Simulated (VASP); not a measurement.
# MoS2 in VASP: a series of runs, part 2 of 2

VASP 6.6.1.

### 3 Single point, PBE

INCAR

```
SYSTEM = MoS2
ALGO = Normal ; DIPOL = 0.5 0.5 0.299
EDIFF = 1E-6 ; ENCUT = 400
GGA = PE ; GGA_COMPAT = .FALSE.
IDIPOL = 3 ; ISIF = 2
ISMEAR = 0 ; LASPH = .TRUE.
LCHARG = .FALSE. ; LDIPOL = .TRUE.
LREAL = .FALSE. ; LWAVE = .FALSE.
NBANDS = 20 ; NELM = 120
NELMDL = -8 ; PREC = Accurate
SIGMA = 0.001
```

KPOINTS

```
k-points
0
G
  6 6 1
  0 0 0
```

POSCAR

```
MoS2
1.0
    3.2137650104      0.0000000000      0.0000000000
   -1.6068825052      2.7832021408      0.0000000000
    0.0000000000      0.0000000000     30.1028110312
Mo S
1 2
Direct
    0.0000000000      0.0000000000      0.2989754010
    0.3333333333      0.6666666667      0.3506585513
    0.6666666667      0.3333333333      0.2472922507
```

Potentials or basis: VASP PAW PBE potentials, release 64 (Mo_sv, S).

Launch:

```console
$ cat potpaw_PBE.64/Mo_sv/POTCAR potpaw_PBE.64/S/POTCAR > POTCAR
$ mpirun -np 1 vasp_std > vasp.out
```

OUTCAR:

```text
SYSTEM = MoS2
   EDIFF = 1E-6
   ENCUT = 400
   GGA = PE
   ISIF = 2
   ISMEAR = 0
   LASPH = .TRUE.
   LREAL = .FALSE.
   NELM = 120
   NELMDL = -8
   PREC = Accurate

 ion  position               nearest neighbor table
   1  0.000  0.000  0.299-   2 2.42   3 2.42   3 2.42   2 2.42   3 2.42   2 2.42
   2  0.333  0.667  0.351-   1 2.42   1 2.42   1 2.42
   3  0.667  0.333  0.247-   1 2.42   1 2.42   1 2.42

  LATTYP: Found a hexagonal cell.
 ALAT       =     3.2137650104
 C/A-ratio  =     9.3668363847

  Lattice vectors:

 A1 = (   3.2137650104,   0.0000000000,   0.0000000000)
 A2 = (  -1.6068825052,   2.7832021408,   0.0000000000)
 A3 = (   0.0000000000,   0.0000000000,  30.1028110312)

Analysis of symmetry for initial positions (statically):
=====================================================================
 Subroutine PRICEL returns:
 Original cell was already a primitive cell.

 Routine SETGRP: Setting up the symmetry group for a
 hexagonal supercell.

 Subroutine GETGRP returns: Found 12 space group operations
 (whereof  6 operations were pure point group operations)
 out of a pool of 24 trial point group operations.

The static configuration has the point symmetry C_3v.
 The point group associated with its full space group is D_3d.

Analysis of symmetry for dynamics (positions and initial velocities):
=====================================================================
 Subroutine PRICEL returns:
 Original cell was already a primitive cell.

 Routine SETGRP: Setting up the symmetry group for a
 hexagonal supercell.

 Subroutine GETGRP returns: Found 12 space group operations
 (whereof  6 operations were pure point group operations)
 out of a pool of 24 trial point group operations.

The dynamic configuration has the point symmetry C_3v.
 The point group associated with its full space group is D_3d.

 Subroutine INISYM returns: Found 12 space group operations
 (whereof  6 operations are pure point group operations),
 and found     1 'primitive' translations

----------------------------------------------------------------------------------------

                                     Primitive cell

  volume of cell :     269.2563

  direct lattice vectors                    reciprocal lattice vectors
     3.213765010  0.000000000  0.000000000     0.311161518  0.179649186  0.000000000
    -1.606882505  2.783202141  0.000000000     0.000000000  0.359298373  0.000000000
     0.000000000  0.000000000 30.102811031     0.000000000  0.000000000  0.033219489

  length of vectors
     3.213765010  3.213765010 30.102811031     0.359298373  0.359298373  0.033219489

  position of ions in fractional coordinates (direct lattice)
     0.000000000  0.000000000  0.298975401
     0.333333333  0.666666667  0.350658551
     0.666666667  0.333333333  0.247292251

  ion indices of the primitive-cell ions
   primitive index   ion index
                 1           1
                 2           2
                 3           3

----------------------------------------------------------------------------------------

 KPOINTS: k-points

Automatic generation of k-mesh.
 Grid dimensions read from file:
 generate k-points for:    6    6    1

[... 22 lines left out ...]
  0.333333  0.000000  0.000000      6.000000
  0.500000  0.000000  0.000000      3.000000
  0.166667  0.166667  0.000000      6.000000
  0.333333  0.166667  0.000000     12.000000
  0.333333  0.333333  0.000000      2.000000
   k-points           NKPTS =      7   k-points in BZ     NKDIM =      7   number of bands    NBANDS=     20
   number of dos      NEDOS =    301   number of ions     NIONS =      3
   total plane-waves  NPLWV = 112896
   dimension x,y,z NGX =    24 NGY =   24 NGZ =  196
   dimension x,y,z NGXF=    48 NGYF=   48 NGZF=  392
   ions per type =               1   2
   NGX,Y,Z   is equivalent  to a cutoff of  12.42, 12.42, 10.82 a.u.
   NGXF,Y,Z  is equivalent  to a cutoff of  24.83, 24.83, 21.65 a.u.
 SYSTEM =  MoS2
   PREC   = accura    normal or accurate (medium, high low for compatibility)
   ISTART =      0    job   : 0-new  1-cont  2-samecut
   ICHARG =      2    charge: 1-file 2-atom 10-const
   ISPIN  =      1    spin polarized calculation?
   LNONCOLLINEAR =      F non collinear calculations
   LSORBIT =      F    spin-orbit coupling
   LASPH  =      T    aspherical Exc in radial PAW
   ENCUT  =  400.0 eV  29.40 Ry    5.42 a.u.   5.24  5.24 49.09*2*pi/ulx,y,z
   NELM   =    120;   NELMIN=  2; NELMDL= -8     # of ELM steps
   EDIFF  = 0.1E-05   stopping-criterion for ELM
   LREAL  =      F    real-space projection
   EDIFFG = 0.1E-04   stopping-criterion for IOM
   NSW    =      0    number of steps for IOM
   IBRION =     -1    ionic relax: 0-MD 1-quasi-New 2-CG
   NFREE  =      0    steps in history (QN), initial steepest desc. (CG)
   ISIF   =      2    stress and relaxation
   ISYM   =      2    0-nonsym 1-usesym 2-fastsym
   POTIM  = 0.5000    time-step for ionic-motion
   TEBEG  =    0.0;   TEEND  =   0.0 temperature during run
   PSTRESS=    0.0 pullay stress
   NELECT =      26.0000    total number of electrons
   NUPDOWN=      -1.0000    fix difference up-down
   EMIN   =  10.00;   EMAX   =-10.00  energy-range for DOS
   EFERMI =   0.00;   METHOD = LEGACY
   ISMEAR =     0;   SIGMA  =   0.00  broadening in eV -4-tet -1-fermi 0-gaus
   EFERMI_NEDOS =   21; number of points for ismear=-14 and -15
   IALGO  =     38    algorithm
   IMIX   =      4    mixing-type and parameters
     AMIX     =   0.40;   BMIX     =  1.00
     AMIX_MAG =   1.60;   BMIX_MAG =  1.00
  volume/ion in A,a.u.               =      89.75       605.68
  Fermi-wavevector in a.u.,A,eV,Ry     =   0.751065  1.419306  7.675020  0.564098
  Thomas-Fermi vector in A             =   1.847960
   LORBIT       =      0    0 simple, 1 ext, 2 COOP (PROOUT), +10 PAW based schemes
   GGA     = PE    functional components
   LHFCALC =     F    Hartree Fock is set to
   AEXX    =    0.0000 exact exchange contribution
   IVDW    =     0    specifies the selected vdW correction
   LEPSILON=     F    determine dielectric tensor
   LRPA    =     F    only Hartree local field effects (RPA)
 non-spin polarized calculation
 Gauss-broadening in eV      SIGMA  =   0.00
  energy-cutoff  :      400.00
  volume of cell :      269.26
 maximum number of plane-waves:      4928
 NGX is ok and might be reduce to    24
   NGX = 11   NGY = 11   NGZ = 99

 dipolmoment           0.000000      0.000000     -0.000004 electrons x Angstroem

 number of electron      26.0000002 magnetization

 dipolmoment           0.000000      0.000000      0.000000 electrons x Angstroem

 Free energy of the ion-electron system (eV)
  ---------------------------------------------------
  ext. energy  EPLUGINS =         0.00000000
  ---------------------------------------------------
  free energy    TOTEN  =       -21.04419726 eV

  energy without entropy =      -21.04419726  energy(sigma->0) =      -21.04419726

 E-fermi :  -2.7762     XC(G=0):  -2.5347

 val. band max:       -2.8644951844   @ k =   0.0000   0.0000   0.0000
 cond. band min:      -2.4466175512   @ k =   0.1667   0.1667   0.0000
 fundamental gap:      0.4178776332
 Fermi energy:        -2.7761599234

 k-point     1 :       0.0000    0.0000    0.0000
  band No.  band energies     occupation
      1     -64.3880      2.00000
      2     -38.4080      2.00000
      3     -38.3920      2.00000
      4     -38.3920      2.00000
      5     -17.3115      2.00000
      6     -16.1215      2.00000
[... 150 lines left out ...]
     19       5.6653      0.00000
     20       5.6653      0.00000

------------------------ aborting loop because EDIFF is reached ----------------------------------------

 vacuum level on the upper side and lower side of the slab       (xc-potential included)        -0.008        -0.008

  FORCE on cell =-STRESS in cart. coord.  units (eV):
  Direction    XX          YY          ZZ          XY          YZ          ZX
  --------------------------------------------------------------------------------------
  -------------------------------------------------------------------------------------
  Total       -0.0606153     -0.0606153      0.5803759      0.0000000      0.0000000      0.0000000
  in kB       -0.3606839     -0.3606839      3.4534566      0.0000000      0.0000000      0.0000000
  external PRESSURE =       0.9106963 kB  Pullay stress =       0.0000000 kB

 VOLUME and BASIS-vectors are now :
 -----------------------------------------------------------------------------
  energy-cutoff  :      400.00
  volume of cell :      269.26
      direct lattice vectors                 reciprocal lattice vectors
     3.213765010  0.000000000  0.000000000     0.311161518  0.179649186  0.000000000
    -1.606882505  2.783202141  0.000000000     0.000000000  0.359298373  0.000000000
     0.000000000  0.000000000 30.102811031     0.000000000  0.000000000  0.033219489

 POSITION                                       TOTAL-FORCE (eV/Angst)
 -----------------------------------------------------------------------------------
      0.00000      0.00000      9.00000        -0.000000      0.000000      0.000000
     -0.00000      1.85547     10.55581        -0.000000     -0.000000      0.225770
      1.60688      0.92773      7.44419         0.000000      0.000000     -0.225770
 -----------------------------------------------------------------------------------
    total drift:                               -0.000000     -0.000000      0.000018

  FREE ENERGIE OF THE ION-ELECTRON SYSTEM (eV)
  ---------------------------------------------------
  free  energy   TOTEN  =       -21.0441972594 eV

  energy  without entropy=      -21.0441972594  energy(sigma->0) =      -21.04419726

 vacuum level on the upper side and lower side of the slab         2.537         2.538
```

OSZICAR:

```text
N       E                     dE             d eps       ncg     rms          rms(c)
DAV:   1     0.128318405474E+03    0.12832E+03   -0.11762E+04   392   0.794E+02
DAV:   2    -0.907006944042E+01   -0.13739E+03   -0.13453E+03   376   0.188E+02
DAV:   3    -0.225471270009E+02   -0.13477E+02   -0.13274E+02   404   0.516E+01
[... 19 lines left out ...]
DAV:  23    -0.210441890198E+02   -0.87093E-05   -0.27097E-07   248   0.184E-03    0.422E-04
DAV:  24    -0.210441940414E+02   -0.50217E-05   -0.16852E-07   248   0.105E-03    0.249E-04
DAV:  25    -0.210441958610E+02   -0.18195E-05   -0.24672E-08   232   0.517E-04    0.155E-04
DAV:  26    -0.210441970406E+02   -0.11796E-05   -0.22579E-08   216   0.409E-04    0.183E-04
DAV:  27    -0.210441972594E+02   -0.21885E-06   -0.33374E-09   204   0.203E-04
   1 F= -.21044197E+02 E0= -.21044197E+02  d E =0.000000E+00
```

stdout:

```text
POSCAR found type information on POSCAR MoS
 POSCAR found :  2 types and       3 ions
 scaLAPACK will be used
 LDA part: xc-table for (Slater+PW92), standard interpolation
 POSCAR, INCAR and KPOINTS ok, starting setup
 FFT: planning ... GRIDC
 FFT: planning ... GRID_SOFT
 FFT: planning ... GRID
 WAVECAR not read
 entering main loop
```

It took 2.1 min on 1 thread of Intel Xeon 8259CL, shared host; peak memory 0.28 GiB.

Results:

```
Free energy            : -21.0442 eV
Largest force          : 0.226 eV/Å
Band gap on the k mesh : zero (bands 13 and 14 overlap by 0.85 eV)
```

Forces in eV/Å, atoms in the order of the input:
```
Mo   0.000  0.000  0.000
S    0.000  0.000  0.226
S    0.000  0.000 -0.226
```

Levels at points of the mesh, in eV from the Fermi level:
```tsv
k point	band 11	band 12	band 13	band 14	band 15	band 16
(0.00, 0.00, 0.00)	-0.75	-0.75	-0.53	-0.09	-0.09	3.47
(0.50, 0.00, 0.00)	-2.59	-1.76	-1.44	1.16	1.94	3.66
```

Caveat: the k points lie up to 0.38 Å⁻¹ apart, too coarse for converged energies and pressures of a metal.

### 4 Single point, PBE, collinear spin, zero start

INCAR

```
ALGO = Normal
DIPOL = 0.5 0.5 0.299
EDIFF = 1E-6
ENCUT = 400
GGA = PE
GGA_COMPAT = F
IDIPOL = 3
ISIF = 2
ISMEAR = -1
ISPIN = 2
LASPH = T
LCHARG = F
LDIPOL = T
LMAXMIX = 4
LORBIT = 11
LREAL = F
LWAVE = F
MAGMOM = 0 0 0
NBANDS = 24
NELM = 200
NELMDL = -8
PREC = Accurate
SIGMA = 0.02
```

KPOINTS

```
k-points
0
Gamma
  6 6 1
```

POSCAR is that of step 3.

Launch:

```console
$ cat potpaw_PBE.64/Mo_sv/POTCAR potpaw_PBE.64/S/POTCAR > POTCAR
$ mpirun -np 1 vasp_std > vasp.out
```

Run time: 5 min. Hardware: 1 thread of Intel Xeon 8259CL, shared host; peak memory 0.36 GiB.

It converged, with:

```yaml
Free_energy: -21.0442 eV
Largest_force: 0.226 eV/Å
Band_gap_on_the_k_mesh: zero (filled and empty bands overlap)
Net_moment: 0.00 μB per cell
Valence_electrons_inside_the_program's_atomic_spheres: Mo 12.38; S 3.69
```

Forces on the atoms (eV/Å):
```
Mo   0.000  0.000  0.000
S    0.000  0.000  0.226
S    0.000  0.000 -0.226
```

Levels at points of the mesh, in eV from the Fermi level:
Spin up:
```csv
k point,band 11,band 12,band 13,band 14,band 15,band 16
"(0.00, 0.00, 0.00)",-0.85,-0.85,-0.64,-0.20,-0.20,3.36
"(0.50, 0.00, 0.00)",-2.70,-1.87,-1.55,1.05,1.83,3.55
```
Spin down:
| k point | band 11 | band 12 | band 13 | band 14 | band 15 | band 16 |
| --- | --- | --- | --- | --- | --- | --- |
| (0.00, 0.00, 0.00) | -0.85 | -0.85 | -0.64 | -0.20 | -0.20 | 3.36 |
| (0.50, 0.00, 0.00) | -2.70 | -1.87 | -1.55 | 1.05 | 1.83 | 3.55 |

Caveat: the k points lie up to 0.38 Å⁻¹ apart, too coarse for converged energies and pressures of a metal.

### 5 Single point, PBE, collinear spin, zero start

INCAR

```
SYSTEM = MoS2
PREC = Accurate ; ENCUT = 400
EDIFF = 1E-6 ; ISMEAR = -1
SIGMA = 0.02 ; LREAL = .False.
LASPH = .True. ; NELM = 200
ALGO = Normal ; ISIF = 2
LWAVE = .False. ; LCHARG = .True.
ISPIN = 2 ; MAGMOM = 0 0 0
LORBIT = 11 ; LMAXMIX = 4
LDIPOL = .True. ; IDIPOL = 3
DIPOL = 0.5 0.5 0.299 ; GGA = PE
LELF = .True. ; LVHAR = .True.
LVACPOTAV = .True. ; NBANDS = 24
GGA_COMPAT = .False. ; NELMDL = -8
```

KPOINTS

```
regular mesh
0
Gamma
  6 6 1
  0 0 0
```

POSCAR is that of step 4.

Launch:

```console
$ cat potpaw_PBE.64/Mo_sv/POTCAR potpaw_PBE.64/S/POTCAR > POTCAR
$ mpirun -np 1 vasp_std > vasp.out
```

Wall time 4.8 min (1 thread of Intel Xeon 8259CL, shared host); peak memory 0.36 GiB.

Results (log left out):

```yaml
Free_energy: -21.0442 eV
Largest_force: 0.226 eV/Å
Band_gap_on_the_k_mesh: zero (filled and empty bands overlap)
Net_moment: 0.00 μB per cell
Valence_electrons_inside_the_program's_atomic_spheres: Mo 12.38; S 3.69
```

Forces on the atoms (eV/Å):
```
Mo   0.000  0.000  0.000
S    0.000  0.000  0.226
S    0.000  0.000 -0.226
```

Levels at points of the mesh, in eV from the Fermi level:
Spin up:
```tsv
k point	band 11	band 12	band 13	band 14	band 15	band 16
(0.00, 0.00, 0.00)	-0.85	-0.85	-0.64	-0.20	-0.20	3.36
(0.50, 0.00, 0.00)	-2.70	-1.87	-1.55	1.05	1.83	3.55
```
Spin down:
```
           k point  band 10  band 11  band 12  band 13  band 14  band 15  band 16  band 17
(0.00, 0.00, 0.00)    -2.73    -0.85    -0.85    -0.64    -0.20    -0.20     3.36     3.36
(0.50, 0.00, 0.00)    -3.99    -2.70    -1.87    -1.55     1.05     1.83     3.55     4.41
```

Caveat: the k points lie up to 0.38 Å⁻¹ apart, too coarse for converged energies and pressures of a metal.

### 6 Summary

```csv
spin,smearing,gap on the mesh (eV),largest force (eV/Å)
off,methfessel-paxton 0.001 eV,none,0.23
off,gaussian 0.001 eV,none,0.23
"collinear, zero start",fermi-dirac 0.02 eV,none,0.23
```

Alike in all rows: task single point; level PBE; potentials or basis VASP PAW PBE potentials, release 64 (Mo_sv, S); cell as given; k mesh 6 × 6 × 1; cutoff (eV) 400.

Caveats: all runs use coarse meshes.

Total energies depend on the potentials used, so only differences within one code and one set of settings carry meaning.

The gap in the log of VASP goes by the Fermi energy; the results here count the filled bands.